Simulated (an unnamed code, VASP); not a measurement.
# MgSnP2 in VASP and in the unnamed code

POSCAR

```
MgSnP2
1.0
    4.0847604008      0.0151136135      0.0000000000
    0.0151136135      4.0847604008      0.0000000000
    0.0000000000      0.0000000000      5.9698509217
Mg P Sn
1 2 1
Direct
    0.0000000000      0.0000000000      0.0000000000
    0.0000000000      0.5000000000      0.2485162052
    0.5000000000      0.0000000000      0.7514837948
    0.5000000000      0.5000000000      0.5000000000
```

Contents of INCAR.step1:

```
PREC     = Accurate       # precision mode
ENCUT    = 520            # plane-wave cutoff, eV
EDIFF    = 1E-5           # SCF threshold, eV
ISMEAR   = 0              # smearing method
SIGMA    = 0.01           # smearing width, eV
LREAL    = False          # projectors in reciprocal space
LASPH    = True           # aspherical terms in the spheres
NELM     = 100            # most SCF steps
ALGO     = Normal         # electronic algorithm
ISIF     = 2              # what is computed and relaxed
LWAVE    = True           # write WAVECAR
NBANDS   = 21             # bands
GGA      = PE             # functional
```

File INCAR.step2:

```
PREC     = Accurate       # precision mode
ENCUT    = 520            # plane-wave cutoff, eV
EDIFF    = 1E-7           # SCF threshold, eV
ISMEAR   = 0              # smearing method
SIGMA    = 0.01           # smearing width, eV
LREAL    = False          # projectors in reciprocal space
LASPH    = True           # aspherical terms in the spheres
NELM     = 100            # most SCF steps
ALGO     = Normal         # electronic algorithm
ISIF     = 2              # what is computed and relaxed
LWAVE    = False          # write WAVECAR
LCHARG   = True           # write CHGCAR
GGA      = PE             # functional
LHFCALC  = True           # exact exchange
HFSCREEN = 0.2079         # screening, 1/A
PRECFOCK = Normal       
LELF     = True           # ELF
LVHAR    = True         
NBANDS   = 21             # bands
ISTART   = 1
```

The input KPOINTS:

```
regular mesh
0
Gamma
  4 4 4
```

Input for the unnamed code:

```yaml
crystal:
  lattice:
    - [4.0847604008, 0.0151136135, 0.0]
    - [0.0151136135, 4.0847604008, 0.0]
    - [0.0, 0.0, 5.9698509217]
  atoms:
    - { symbol: Mg, position: [0.0, 0.0, 0.0] }
    - { symbol: P, position: [0.0, 0.5, 0.2485162052] }
    - { symbol: Sn, position: [0.5, 0.5, 0.5] }
    - { symbol: P, position: [0.5, 0.0, 0.7514837948] }
kpoints:
  mp_grid: { grid: [4, 4, 4] }
  band_path:
    path:
      - [0.0, 0.0, 0.0]
      - [0.0, 0.5, 0.0]
      - [0.5, 0.5, 0.0]
      - [0.0, 0.0, 0.5]
      - [0.0, 0.5, 0.5]
      - [0.5, 0.5, 0.5]
    npoints: 1
hamiltonian:
  xc: hse06
scf:
  occupations: { method: fixed }
  n_extra_bands: 5
output:
  forces: true
  stress: true
  eigenvalues: true
```

Change from the starting cell: shear xy strain +0.7%.

Alike in both runs: task single point; functional HSE06; k mesh 4 × 4 × 4; no spin polarisation.

|  | VASP | unnamed code |
| --- | --- | --- |
| version | VASP 6.6.1 | unnamed code |
| potentials or method | VASP PAW PBE potentials, release 64 (Mg, P, Sn_d) | plane waves, PAW |
| plane-wave cutoff (eV) | 520 | 420 |
| occupations | gaussian, width 0.01 eV | fixed |
| valence electrons in the cell | 26 | 34 |

The unnamed code gave:

```
gap on the k mesh at the Fermi level (eV) : 1.39
pressure (GPa)                            : -0.2
rms of the force components (eV/Å)        : 0.033
```

**Question.** Estimate VASP's values.

**Answer.** gap on the k mesh at the Fermi level (eV): 1.39; pressure (GPa): -0.4; rms of the force components (eV/Å): 0.035.

VASP's potentials hold 26 valence electrons a cell and the unnamed code's 34, so a difference there can come from the potentials and not from the codes. The unnamed code's warnings: stress exchange threshold loose, stress scf threshold loose.
